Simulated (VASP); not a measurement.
# Ag (Fm-3m) in VASP: single point with PBE

Aim: the single point of Ag with PBE.

All numbers are computed with VASP 6.6.1; they aren't measurements. Logs are shortened: lines on timing, memory, paths and dates and some standing lists are left out, and cuts for length are marked.

**1. The cell of the first run**

Symmetry: Fm-3m, No. 225, cubic system. The conventional cell has a = 4.148 Å, b = 4.148 Å, c = 4.148 Å, α = 90.00°, β = 90.00°, γ = 90.00°. Ag (site symmetry m-3m) has 12 Ag at 2.93 Å within 3.9 Å.

**2. Single point, PBE**

INCAR reads:

```
SYSTEM = Ag
ALGO = Normal ; EDIFF = 1E-6
ENCUT = 500 ; GGA = PE
GGA_COMPAT = .FALSE. ; ISIF = 2
ISMEAR = -1 ; LASPH = .TRUE.
LCHARG = .TRUE. ; LELF = .TRUE.
LREAL = .FALSE. ; LVHAR = .TRUE.
LWAVE = .FALSE. ; NBANDS = 12
NELM = 120 ; PREC = Accurate
SIGMA = 0.1
```

KPOINTS reads:

```
k-points
0
G
  18 18 18
  0 0 0
```

POSCAR reads:

```
Ag
1.0
    0.0000000000      2.0739900227      2.0739900227
    2.0739900227      0.0000000000      2.0739900227
    2.0739900227      2.0739900227      0.0000000000
Ag
1
Direct
    0.0000000000      0.0000000000      0.0000000000
```

Potentials or basis: VASP PAW PBE potentials, release 64 (Ag).

Run with:

```bash
cat potpaw_PBE.64/Ag/POTCAR > POTCAR
mpirun -np 1 vasp_std > vasp.out
```

OUTCAR:

```text
SYSTEM = Ag
   EDIFF = 1E-6
   ENCUT = 500
   GGA = PE
   ISIF = 2
   ISMEAR = -1
   LASPH = .TRUE.
   LREAL = .FALSE.
   NELM = 120
   PREC = Accurate

 ion  position               nearest neighbor table
   1  0.000  0.000  0.000-

  LATTYP: Found a face centered cubic cell.
 ALAT       =     4.1479800454

  Lattice vectors:

 A1 = (   0.0000000000,   2.0739900227,   2.0739900227)
 A2 = (   2.0739900227,   0.0000000000,   2.0739900227)
 A3 = (   2.0739900227,   2.0739900227,   0.0000000000)

Analysis of symmetry for initial positions (statically):
=====================================================================
 Subroutine PRICEL returns:
 Original cell was already a primitive cell.

 Routine SETGRP: Setting up the symmetry group for a
 face centered cubic supercell.

 Subroutine GETGRP returns: Found 48 space group operations
 (whereof 48 operations were pure point group operations)
 out of a pool of 48 trial point group operations.

The static configuration has the point symmetry O_h .

Analysis of symmetry for dynamics (positions and initial velocities):
=====================================================================
 Subroutine PRICEL returns:
 Original cell was already a primitive cell.

 Routine SETGRP: Setting up the symmetry group for a
 face centered cubic supercell.

 Subroutine GETGRP returns: Found 48 space group operations
 (whereof 48 operations were pure point group operations)
 out of a pool of 48 trial point group operations.

The dynamic configuration has the point symmetry O_h .

 Subroutine INISYM returns: Found 48 space group operations
 (whereof 48 operations are pure point group operations),
 and found     1 'primitive' translations

----------------------------------------------------------------------------------------

                                     Primitive cell

  volume of cell :      17.8423

  direct lattice vectors                    reciprocal lattice vectors
     0.000000000  2.073990023  2.073990023    -0.241081198  0.241081198  0.241081198
     2.073990023  0.000000000  2.073990023     0.241081198 -0.241081198  0.241081198
     2.073990023  2.073990023  0.000000000     0.241081198  0.241081198 -0.241081198

  length of vectors
     2.933064818  2.933064818  2.933064818     0.417564884  0.417564884  0.417564884

  position of ions in fractional coordinates (direct lattice)
     0.000000000  0.000000000  0.000000000

  ion indices of the primitive-cell ions
   primitive index   ion index
                 1           1

----------------------------------------------------------------------------------------

 KPOINTS: k-points

Automatic generation of k-mesh.
 Grid dimensions read from file:
 generate k-points for:   18   18   18

 Generating k-lattice:

  Cartesian coordinates                     Fractional coordinates (reciprocal lattice)
    -0.013393400  0.013393400  0.013393400     0.055555556  0.000000000  0.000000000
     0.013393400 -0.013393400  0.013393400     0.000000000  0.055555556  0.000000000
     0.013393400  0.013393400 -0.013393400     0.000000000  0.000000000  0.055555556

  Length of vectors
     0.023198049  0.023198049  0.023198049

  Shift w.r.t. Gamma in fractional coordinates (k-lattice)
     0.000000000  0.000000000  0.000000000

 Subroutine IBZKPT returns following result:
 ===========================================

 Found    195 irreducible k-points:

 Following reciprocal coordinates:
            Coordinates               Weight
  0.000000  0.000000  0.000000      1.000000
  0.055556  0.000000  0.000000      8.000000
  0.111111  0.000000  0.000000      8.000000
  0.166667  0.000000  0.000000      8.000000
  0.222222  0.000000  0.000000      8.000000
  0.277778  0.000000  0.000000      8.000000
[... 16 lines left out ...]
 -0.277778  0.055556  0.000000     24.000000
 -0.222222  0.055556  0.000000     24.000000
 [... further k-points ...]
   k-points           NKPTS =    195   k-points in BZ     NKDIM =    195   number of bands    NBANDS=     12
   number of dos      NEDOS =    301   number of ions     NIONS =      1
   total plane-waves  NPLWV =  13824
   dimension x,y,z NGX =    24 NGY =   24 NGZ =   24
   dimension x,y,z NGXF=    48 NGYF=   48 NGZF=   48
   ions per type =               1
   NGX,Y,Z   is equivalent  to a cutoff of  13.60, 13.60, 13.60 a.u.
   NGXF,Y,Z  is equivalent  to a cutoff of  27.21, 27.21, 27.21 a.u.
 SYSTEM =  Ag
   PREC   = accura    normal or accurate (medium, high low for compatibility)
   ISTART =      0    job   : 0-new  1-cont  2-samecut
   ICHARG =      2    charge: 1-file 2-atom 10-const
   ISPIN  =      1    spin polarized calculation?
   LNONCOLLINEAR =      F non collinear calculations
   LSORBIT =      F    spin-orbit coupling
   LASPH  =      T    aspherical Exc in radial PAW
   ENCUT  =  500.0 eV  36.75 Ry    6.06 a.u.   5.35  5.35  5.35*2*pi/ulx,y,z
   NELM   =    120;   NELMIN=  2; NELMDL= -5     # of ELM steps
   EDIFF  = 0.1E-05   stopping-criterion for ELM
   LREAL  =      F    real-space projection
   EDIFFG = 0.1E-04   stopping-criterion for IOM
   NSW    =      0    number of steps for IOM
   IBRION =     -1    ionic relax: 0-MD 1-quasi-New 2-CG
   NFREE  =      0    steps in history (QN), initial steepest desc. (CG)
   ISIF   =      2    stress and relaxation
   ISYM   =      2    0-nonsym 1-usesym 2-fastsym
   POTIM  = 0.5000    time-step for ionic-motion
   TEBEG  =    0.0;   TEEND  =   0.0 temperature during run
   PSTRESS=    0.0 pullay stress
   NELECT =      11.0000    total number of electrons
   NUPDOWN=      -1.0000    fix difference up-down
   EMIN   =  10.00;   EMAX   =-10.00  energy-range for DOS
   EFERMI =   0.00;   METHOD = LEGACY
   ISMEAR =    -1;   SIGMA  =   0.10  broadening in eV -4-tet -1-fermi 0-gaus
   EFERMI_NEDOS =   21; number of points for ismear=-14 and -15
   IALGO  =     38    algorithm
   IMIX   =      4    mixing-type and parameters
     AMIX     =   0.40;   BMIX     =  1.00
     AMIX_MAG =   1.60;   BMIX_MAG =  1.00
  volume/ion in A,a.u.               =      17.84       120.41
  Fermi-wavevector in a.u.,A,eV,Ry     =   1.393336  2.633022 26.414134  1.941384
  Thomas-Fermi vector in A             =   2.516992
   LORBIT       =      0    0 simple, 1 ext, 2 COOP (PROOUT), +10 PAW based schemes
   GGA     = PE    functional components
   LHFCALC =     F    Hartree Fock is set to
   AEXX    =    0.0000 exact exchange contribution
   IVDW    =     0    specifies the selected vdW correction
   LEPSILON=     F    determine dielectric tensor
   LRPA    =     F    only Hartree local field effects (RPA)
 non-spin polarized calculation
  energy-cutoff  :      500.00
  volume of cell :       17.84
 maximum number of plane-waves:       467
 NGX is ok and might be reduce to    24

 number of electron      11.0000000 magnetization

 Free energy of the ion-electron system (eV)
  ---------------------------------------------------
  ext. energy  EPLUGINS =         0.00000000
  ---------------------------------------------------
  free energy    TOTEN  =        -2.72398862 eV

  energy without entropy =       -2.71629949  energy(sigma->0) =       -2.72014405

 E-fermi :   7.8116     XC(G=0): -11.9407

 val. band max:        7.7535533039   @ k =   0.5000   0.1667   0.0556
 cond. band min:       7.8932248754   @ k =   0.5000   0.3333   0.1111
 fundamental gap:      0.1396715715
 Fermi energy:         7.8116129064

 k-point     1 :       0.0000    0.0000    0.0000
  band No.  band energies     occupation
      1       0.3750      2.00000
      2       3.1682      2.00000
      3       3.1682      2.00000
      4       3.1682      2.00000
      5       4.1217      2.00000
      6       4.1217      2.00000
      7      23.7342      0.00000
      8      27.0438      0.00000
      9      27.0438      0.00000
     10      27.0438      0.00000
     11      31.7432      0.00000
     12      32.6026      0.00000

 k-point     2 :       0.0556    0.0000    0.0000
  band No.  band energies     occupation
      1       0.4682      2.00000
      2       3.1477      2.00000
      3       3.1933      2.00000
      4       3.1933      2.00000
      5       4.1122      2.00000
      6       4.1122      2.00000
      7      23.7389      0.00000
      8      26.2025      0.00000
      9      27.0688      0.00000
     10      27.0688      0.00000
     11      31.7527      0.00000
     12      32.5163      0.00000

 k-point     3 :       0.1111    0.0000    0.0000
  band No.  band energies     occupation
      1       0.7380      2.00000
      2       3.1006      2.00000
      3       3.2585      2.00000
      4       3.2585      2.00000
      5       4.0937      2.00000
      6       4.0937      2.00000
      7      23.3787      0.00000
      8      24.8888      0.00000
      9      27.1223      0.00000
     10      27.1223      0.00000
     11      30.9327      0.00000
     12      32.1920      0.00000

 k-point     4 :       0.1667    0.0000    0.0000
  band No.  band energies     occupation
      1       1.1419      2.00000
      2       3.0802      2.00000
      3       3.3309      2.00000
      4       3.3309      2.00000
      5       4.0984      2.00000
      6       4.0984      2.00000
      7      21.7543      0.00000
      8      24.5539      0.00000
      9      27.1400      0.00000
     10      27.1400      0.00000
     11      30.2477      0.00000
     12      31.5905      0.00000

 k-point     5 :       0.2222    0.0000    0.0000
  band No.  band energies     occupation
      1       1.5573      2.00000
      2       3.2225      2.00000
      3       3.3622      2.00000
      4       3.3622      2.00000
      5       4.1712      2.00000
      6       4.1712      2.00000
      7      19.6788      0.00000
      8      24.4016      0.00000
      9      27.0222      0.00000
     10      27.0222      0.00000
     11      30.0884      0.00000
     12      30.9124      0.00000
[... 228 lines left out ...]
      1       1.7970      2.00000
      2       3.1711      2.00000
      3       3.2244      2.00000
      4       4.5871      2.00000
      5       4.6625      2.00000
      6       6.4260      2.00000
      7      13.0373      0.00000
      8      22.9888      0.00000
      9      24.6083      0.00000
     10      25.8390      0.00000
     11      30.0755      0.00000
     12      30.4205      0.00000

 k-point    22 :      -0.3333    0.0556    0.0000
  band No.  band energies     occupation
      1       1.8532      2.00000
      2       3.2334      2.00000
      3       3.2810      2.00000
      4       4.3143      2.00000
      5       4.4686      2.00000
      6       5.3911      2.00000
      7      14.8936      0.00000
      8      23.2141      0.00000
      9      24.9423      0.00000
     10      26.7095      0.00000
     11      29.9069      0.00000
     12      30.1485      0.00000

 k-point    23 :      -0.2778    0.0556    0.0000
  band No.  band energies     occupation
      1       1.8725      2.00000
      2       3.2918      2.00000
      3       3.3482      2.00000
      4       3.7938      2.00000
      5       4.2574      2.00000
      6       4.7434      2.00000
      7      16.9218      0.00000
      8      23.5015      0.00000
      9      25.4558      0.00000
     10      27.7040      0.00000
     11      29.6264      0.00000
     12      29.7810      0.00000

 k-point    24 :      -0.2222    0.0556    0.0000
  band No.  band energies     occupation
      1       1.7347      2.00000
      2       3.1933      2.00000
      3       3.3953      2.00000
      4       3.4223      2.00000
      5       4.0808      2.00000
      6       4.4233      2.00000
      7      19.0334      0.00000
      8      23.7892      0.00000
      9      26.0000      0.00000
     10      28.3967      0.00000
     11      29.1512      0.00000
     12      30.0556      0.00000

 [... further k-points ...]

------------------------ aborting loop because EDIFF is reached ----------------------------------------

  FORCE on cell =-STRESS in cart. coord.  units (eV):
  Direction    XX          YY          ZZ          XY          YZ          ZX
  --------------------------------------------------------------------------------------
  -------------------------------------------------------------------------------------
  Total       -0.0083581     -0.0083581     -0.0083581      0.0000000      0.0000000     -0.0000000
  in kB       -0.7505263     -0.7505263     -0.7505263      0.0000000      0.0000000     -0.0000000
  external PRESSURE =      -0.7505263 kB  Pullay stress =       0.0000000 kB

 VOLUME and BASIS-vectors are now :
 -----------------------------------------------------------------------------
  energy-cutoff  :      500.00
  volume of cell :       17.84
      direct lattice vectors                 reciprocal lattice vectors
     0.000000000  2.073990023  2.073990023    -0.241081198  0.241081198  0.241081198
     2.073990023  0.000000000  2.073990023     0.241081198 -0.241081198  0.241081198
     2.073990023  2.073990023  0.000000000     0.241081198  0.241081198 -0.241081198

 POSITION                                       TOTAL-FORCE (eV/Angst)
 -----------------------------------------------------------------------------------
      0.00000      0.00000      0.00000         0.000000      0.000000      0.000000
 -----------------------------------------------------------------------------------
    total drift:                               -0.000000      0.000000      0.000000

  FREE ENERGIE OF THE ION-ELECTRON SYSTEM (eV)
  ---------------------------------------------------
  free  energy   TOTEN  =        -2.7239886150 eV

  energy  without entropy=       -2.7162994872  energy(sigma->0) =       -2.72014405
```

It took 29 s on 1 thread of Intel Xeon (Emerald Rapids), shared host; peak memory 0.17 GiB.

What came out:

```yaml
Free_energy: -2.7240 eV
Pressure: -0.1 GPa
Band_gap_on_the_k_mesh: zero (an odd number of electrons rules out a gap without spin polarisation)
```

The gap in the log of VASP goes by the Fermi energy; the results here count the filled bands.